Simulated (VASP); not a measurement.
# Nb16Cl in VASP: single point with PBE

Aim: the single point of Nb16Cl with PBE.

Everything below comes from runs of VASP 6.6.1. Logs are shortened: lines on timing, memory, paths and dates and some standing lists are left out, and cuts for length are marked.

### Step 1. The cell of the first run

The cell holds a slab with vacuum, 17 atoms: a = 6.600 Å, b = 5.716 Å, c = 19.000 Å, α = 90.00°, β = 90.00°, γ = 54.74°.

### Step 2. Single point, PBE

INCAR reads:

```
  PREC = Accurate
  ENCUT = 520
  EDIFF = 1E-6
  ISMEAR = -1
  SIGMA = 0.15
  LREAL = Auto
  LASPH = True
  NELM = 80
  ALGO = Normal
  ISIF = 2
  LWAVE = False
  LCHARG = True
  GGA = PE
  LELF = True
  LVHAR = True
  NBANDS = 122
```

KPOINTS reads:

```
Automatic mesh
0
Gamma
  3 4 1
```

POSCAR reads:

```
Nb16Cl
1.0
    6.6000000000      0.0000000000      0.0000000000
    3.3000000000      4.6669050000      0.0000000000
    0.0000000000      0.0000000000     19.0003570000
Nb Cl
16 1
Direct
   -0.2499999464      0.4999998929      0.0526305900
    0.2500000536      0.4999998929      0.0526305900
   -0.2500000000      1.0000000000      0.0526305900
    0.2500000000      1.0000000000      0.0526305900
    0.0015507764     -0.0027806437      0.1710708383
    0.5031286472     -0.0025860822      0.1710860485
    0.0025437382      0.4968455540      0.1718234031
    0.5020887074      0.4973341004      0.1713170442
   -0.2422016645      0.4919266623      0.2963575895
    0.2589426438      0.4923447124      0.2964679032
   -0.2415012048      0.9917251369      0.2983254473
    0.2582371124      0.9933806238      0.2939721606
    0.0240443395     -0.0096344365      0.4188327093
    0.5038782279     -0.0078152437      0.4197472711
    0.0216526799      0.4715907009      0.4170753739
    0.5113150175      0.4975708741      0.4118459458
    0.8593381621      0.8417357971      0.5180523713
```

Potentials or basis: VASP PAW PBE potentials, release 64 (Nb_sv, Cl).

The run is started by

```bash
$ cat potpaw_PBE.64/Nb_sv/POTCAR potpaw_PBE.64/Cl/POTCAR > POTCAR
$ mpirun -np 1 vasp_std > vasp.out
```

OUTCAR:

```text
PREC = Accurate
   ENCUT = 520
   EDIFF = 1E-6
   ISMEAR = -1
   LREAL = Auto
   LASPH = True
   NELM = 80
   ISIF = 2
   GGA = PE

 ion  position               nearest neighbor table
   1  0.750  0.500  0.053-   8 2.79   7 2.81   4 2.86   3 2.86   3 2.86   4 2.86
   2  0.250  0.500  0.053-   8 2.80   7 2.80   3 2.86   4 2.86   4 2.86   3 2.86
   3  0.750  0.000  0.053-   6 2.78   5 2.79   2 2.86   1 2.86   1 2.86   2 2.86
   4  0.250  0.000  0.053-   5 2.79   6 2.80   1 2.86   2 2.86   2 2.86   1 2.86
   5  0.002  0.997  0.171-   4 2.79   3 2.79   8 2.86   7 2.86   7 2.86   8 2.86  12 2.88  11 2.91

   6  0.503  0.997  0.171-   3 2.78   4 2.80  12 2.85   8 2.85   7 2.86   7 2.86   8 2.86  11 2.94

   7  0.003  0.497  0.172-   2 2.80   1 2.81   5 2.86   6 2.86   6 2.86   5 2.86   9 2.87  10 2.90

   8  0.502  0.497  0.171-   1 2.79   2 2.80   6 2.85   5 2.86   5 2.86   6 2.86  10 2.88   9 2.90

   9  0.758  0.492  0.296-  16 2.72  15 2.84  11 2.86  12 2.86  12 2.86  11 2.86   7 2.87   8 2.90

  10  0.259  0.492  0.296-  16 2.76  15 2.82  12 2.86  11 2.86  11 2.86  12 2.86   8 2.88   7 2.90

  11  0.758  0.992  0.298-  14 2.85   9 2.86  10 2.86  10 2.86   9 2.86  13 2.88   5 2.91   6 2.94

  12  0.258  0.993  0.294-  13 2.84   6 2.85  10 2.86   9 2.86   9 2.86  10 2.86   5 2.88  14 2.89

  13  0.024  0.990  0.419-  17 2.55  15 2.74  16 2.80  12 2.84  11 2.88  16 2.92  15 2.97
  14  0.504  0.992  0.420-  17 2.72  15 2.75  16 2.80  11 2.85  12 2.89  16 2.92  15 2.97
  15  0.022  0.472  0.417-  17 2.59  13 2.74  14 2.75  10 2.82   9 2.84  14 2.97  13 2.97
  16  0.511  0.498  0.412-   9 2.72  10 2.76  13 2.80  14 2.80  14 2.92  13 2.92
  17  0.859  0.842  0.518-  13 2.55  15 2.59  14 2.72

  LATTYP: Found a base centered orthorhombic cell.
 ALAT       =     6.6000000000
 B/A-ratio  =     1.4142136364
 C/A-ratio  =     2.8788419697

  Lattice vectors:

 A1 = (   3.3000000000,  -4.6669050000,   0.0000000000)
 A2 = (   3.3000000000,   4.6669050000,   0.0000000000)
 A3 = (   0.0000000000,   0.0000000000,  19.0003570000)

Analysis of symmetry for initial positions (statically):
=====================================================================
 Subroutine PRICEL returns:
 Original cell was already a primitive cell.

 Routine SETGRP: Setting up the symmetry group for a
 base centered orthorhombic supercell.

 Subroutine GETGRP returns: Found  1 space group operations
 (whereof  1 operations were pure point group operations)
 out of a pool of  8 trial point group operations.

The static configuration has the point symmetry C_1 .

Analysis of symmetry for dynamics (positions and initial velocities):
=====================================================================
 Subroutine PRICEL returns:
 Original cell was already a primitive cell.

 Routine SETGRP: Setting up the symmetry group for a
 base centered orthorhombic supercell.

 Subroutine GETGRP returns: Found  1 space group operations
 (whereof  1 operations were pure point group operations)
 out of a pool of  8 trial point group operations.

The dynamic configuration has the point symmetry C_1 .

 Subroutine INISYM returns: Found  1 space group operations
 (whereof  1 operations are pure point group operations),
 and found     1 'primitive' translations

----------------------------------------------------------------------------------------

                                     Primitive cell

  volume of cell :     585.2409

  direct lattice vectors                    reciprocal lattice vectors
     6.600000000  0.000000000  0.000000000     0.151515152 -0.107137385  0.000000000
     3.300000000  4.666905000  0.000000000     0.000000000  0.214274771  0.000000000
     0.000000000  0.000000000 19.000357000     0.000000000  0.000000000  0.052630590

  length of vectors
     6.600000000  5.715767864 19.000357000     0.185567402  0.214274771  0.052630590

  position of ions in fractional coordinates (direct lattice)
     0.750000054  0.499999893  0.052630590
     0.250000054  0.499999893  0.052630590
     0.750000000  0.000000000  0.052630590
     0.250000000  0.000000000  0.052630590
     0.001550776  0.997219356  0.171070838
     0.503128647  0.997413918  0.171086049
[... 9 lines left out ...]
     0.511315018  0.497570874  0.411845946
     0.859338162  0.841735797  0.518052371

  ion indices of the primitive-cell ions
   primitive index   ion index
                 1           1
                 2           2
                 3           3
                 4           4
                 5           5
                 6           6
[... 9 lines left out ...]
                16          16
                17          17

----------------------------------------------------------------------------------------

 KPOINTS: Automatic mesh

Automatic generation of k-mesh.
 Grid dimensions read from file:
 generate k-points for:    3    4    1

 Generating k-lattice:

  Cartesian coordinates                     Fractional coordinates (reciprocal lattice)
     0.050505051 -0.035712462  0.000000000     0.333333333  0.000000000  0.000000000
     0.000000000  0.053568693  0.000000000     0.000000000  0.250000000  0.000000000
     0.000000000  0.000000000  0.052630590     0.000000000  0.000000000  1.000000000

  Length of vectors
     0.061855801  0.053568693  0.052630590

  Shift w.r.t. Gamma in fractional coordinates (k-lattice)
     0.000000000  0.000000000  0.000000000

 WARNING: IBZKPT: internal override: KBLOWUP is changed to .FALSE.
      ... skipping the blow-up phase ...

 Subroutine IBZKPT returns following result:
 ===========================================

 Found      7 irreducible k-points:

 Following reciprocal coordinates:
            Coordinates               Weight
  0.000000  0.000000  0.000000      1.000000
  0.333333 -0.000000  0.000000      2.000000
  0.000000  0.250000  0.000000      2.000000
  0.333333  0.250000  0.000000      2.000000
 -0.333333  0.250000  0.000000      2.000000
  0.000000  0.500000  0.000000      1.000000
  0.333333  0.500000  0.000000      2.000000
   k-points           NKPTS =      7   k-points in BZ     NKDIM =      7   number of bands    NBANDS=    122
   number of dos      NEDOS =    301   number of ions     NIONS =     17
   total plane-waves  NPLWV = 345600
   dimension x,y,z NGX =    50 NGY =   48 NGZ =  144
   dimension x,y,z NGXF=   100 NGYF=   96 NGZF=  288
   ions per type =              16   1
   NGX,Y,Z   is equivalent  to a cutoff of  12.59, 13.96, 12.60 a.u.
   NGXF,Y,Z  is equivalent  to a cutoff of  25.19, 27.92, 25.20 a.u.
 SYSTEM =  unknown system
   PREC   = accura    normal or accurate (medium, high low for compatibility)
   ISTART =      0    job   : 0-new  1-cont  2-samecut
   ICHARG =      2    charge: 1-file 2-atom 10-const
   ISPIN  =      1    spin polarized calculation?
   LNONCOLLINEAR =      F non collinear calculations
   LSORBIT =      F    spin-orbit coupling
   LASPH  =      T    aspherical Exc in radial PAW
   ENCUT  =  520.0 eV  38.22 Ry    6.18 a.u.  12.27 10.63 35.33*2*pi/ulx,y,z
   NELM   =     80;   NELMIN=  2; NELMDL= -5     # of ELM steps
   EDIFF  = 0.1E-05   stopping-criterion for ELM
   LREAL  =      T    real-space projection
   EDIFFG = 0.1E-04   stopping-criterion for IOM
   NSW    =      0    number of steps for IOM
   IBRION =     -1    ionic relax: 0-MD 1-quasi-New 2-CG
   NFREE  =      0    steps in history (QN), initial steepest desc. (CG)
   ISIF   =      2    stress and relaxation
   ISYM   =      2    0-nonsym 1-usesym 2-fastsym
   POTIM  = 0.5000    time-step for ionic-motion
   TEBEG  =    0.0;   TEEND  =   0.0 temperature during run
   PSTRESS=    0.0 pullay stress
   NELECT =     215.0000    total number of electrons
   NUPDOWN=      -1.0000    fix difference up-down
   EMIN   =  10.00;   EMAX   =-10.00  energy-range for DOS
   EFERMI =   0.00;   METHOD = LEGACY
   ISMEAR =    -1;   SIGMA  =   0.15  broadening in eV -4-tet -1-fermi 0-gaus
   EFERMI_NEDOS =   21; number of points for ismear=-14 and -15
   IALGO  =     38    algorithm
   IMIX   =      4    mixing-type and parameters
     AMIX     =   0.40;   BMIX     =  1.00
     AMIX_MAG =   1.60;   BMIX_MAG =  1.00
  volume/ion in A,a.u.               =      34.43       232.32
  Fermi-wavevector in a.u.,A,eV,Ry     =   1.172491  2.215686 18.704400  1.374735
  Thomas-Fermi vector in A             =   2.308919
   LORBIT       =      0    0 simple, 1 ext, 2 COOP (PROOUT), +10 PAW based schemes
   GGA     = PE    functional components
   LHFCALC =     F    Hartree Fock is set to
   AEXX    =    0.0000 exact exchange contribution
   IVDW    =     0    specifies the selected vdW correction
   LEPSILON=     F    determine dielectric tensor
   LRPA    =     F    only Hartree local field effects (RPA)
 non-spin polarized calculation
  energy-cutoff  :      520.00
  volume of cell :      585.24
 maximum number of plane-waves:     15795
 NGX is ok and might be reduce to    50

 number of electron     215.0000001 magnetization

 Free energy of the ion-electron system (eV)
  ---------------------------------------------------
  ext. energy  EPLUGINS =         0.00000000
  ---------------------------------------------------
  free energy    TOTEN  =      -161.24804726 eV

  energy without entropy =     -159.78075641  energy(sigma->0) =     -160.51440184

 E-fermi :   3.8217     XC(G=0):  -7.4602

 val. band max:        3.8163009951   @ k =   0.0000   0.2500   0.0000
 cond. band min:       3.8283977093   @ k =   0.3333   0.2500   0.0000
 fundamental gap:      0.0120967141
 Fermi energy:         3.8216956461

 k-point     1 :       0.0000    0.0000    0.0000
  band No.  band energies     occupation
      1     -50.8827      2.00000
      2     -50.8049      2.00000
      3     -50.7762      2.00000
      4     -50.6828      2.00000
      5     -50.6671      2.00000
      6     -50.6520      2.00000
[... 111 lines left out ...]
    118       5.8968      0.00000
    119       5.9606      0.00000
[... 730 lines left out ...]
    118       5.0472      0.00057
    119       5.1810      0.00023
 [bands above 119 left out]

------------------------ aborting loop because EDIFF is reached ----------------------------------------

  FORCE on cell =-STRESS in cart. coord.  units (eV):
  Direction    XX          YY          ZZ          XY          YZ          ZX
  --------------------------------------------------------------------------------------
  -------------------------------------------------------------------------------------
  Total       -7.3030053     -9.5167691     -1.2576111      0.7283588      1.4152130     -1.0550631
  in kB      -19.9929805    -26.0534630     -3.4428832      1.9939824      3.8743399     -2.8883803
  external PRESSURE =     -16.4964422 kB  Pullay stress =       0.0000000 kB

 VOLUME and BASIS-vectors are now :
 -----------------------------------------------------------------------------
  energy-cutoff  :      520.00
  volume of cell :      585.24
      direct lattice vectors                 reciprocal lattice vectors
     6.600000000  0.000000000  0.000000000     0.151515152 -0.107137385  0.000000000
     3.300000000  4.666905000  0.000000000     0.000000000  0.214274771  0.000000000
     0.000000000  0.000000000 19.000357000     0.000000000  0.000000000  0.052630590

 POSITION                                       TOTAL-FORCE (eV/Angst)
 -----------------------------------------------------------------------------------
      6.60000      2.33345      1.00000         0.014280     -0.022473      0.022364
      3.30000      2.33345      1.00000         0.000339     -0.021874      0.010110
      4.95000      0.00000      1.00000         0.000153     -0.038592      0.090664
      1.65000      0.00000      1.00000        -0.008029     -0.021074     -0.022998
      3.30106      4.65393      3.25041         0.008350     -0.001976     -0.003294
      6.61212      4.65484      3.25070         0.008996     -0.004622      0.002284
[... 9 lines left out ...]
      5.01666      2.32212      7.82522         0.015429      0.025711     -0.010924
      8.44936      3.92830      9.84318        -0.306540      0.245326     -0.126520
 -----------------------------------------------------------------------------------
    total drift:                                0.001489      0.004180     -0.003675

  FREE ENERGIE OF THE ION-ELECTRON SYSTEM (eV)
  ---------------------------------------------------
  free  energy   TOTEN  =      -161.2480472643 eV

  energy  without entropy=     -159.7807564062  energy(sigma->0) =     -160.51440184
```

Wall time 62 min (1 thread of Intel Xeon 8259CL, shared host); peak memory 0.87 GiB.

Results:

```yaml
Free_energy: -161.2480 eV
Largest_force: 0.413 eV/Å
Band_gap_on_the_k_mesh: zero (an odd number of electrons rules out a gap without spin polarisation)
```

Forces on the atoms (eV/Å):
```
Nb   0.014 -0.022  0.022
Nb   0.000 -0.022  0.010
Nb   0.000 -0.039  0.091
Nb  -0.008 -0.021 -0.023
Nb   0.008 -0.002 -0.003
Nb   0.009 -0.005  0.002
Nb   0.009 -0.011  0.003
Nb   0.010 -0.005  0.005
Nb   0.030 -0.010  0.009
Nb   0.026 -0.016 -0.001
Nb   0.028 -0.014  0.012
Nb   0.025 -0.015  0.002
Nb   0.052 -0.030 -0.015
Nb   0.040 -0.040  0.043
Nb   0.047 -0.020 -0.020
Nb   0.015  0.026 -0.011
Cl  -0.307  0.245 -0.127
```

Levels at points of the mesh, in eV from the Fermi level:
```csv
k point,band 103,band 104,band 105,band 106,band 107,band 108,band 109,band 110,band 111,band 112
"(0.00, 0.00, 0.00)",0.01,0.11,0.13,0.18,0.25,0.38,0.61,0.84,1.45,1.56
"(0.00, 0.50, 0.00)",-0.48,-0.28,-0.10,-0.02,0.06,0.13,0.13,0.14,0.14,0.27
```

Caveat: there is no dipole correction, which matters where the two faces differ.
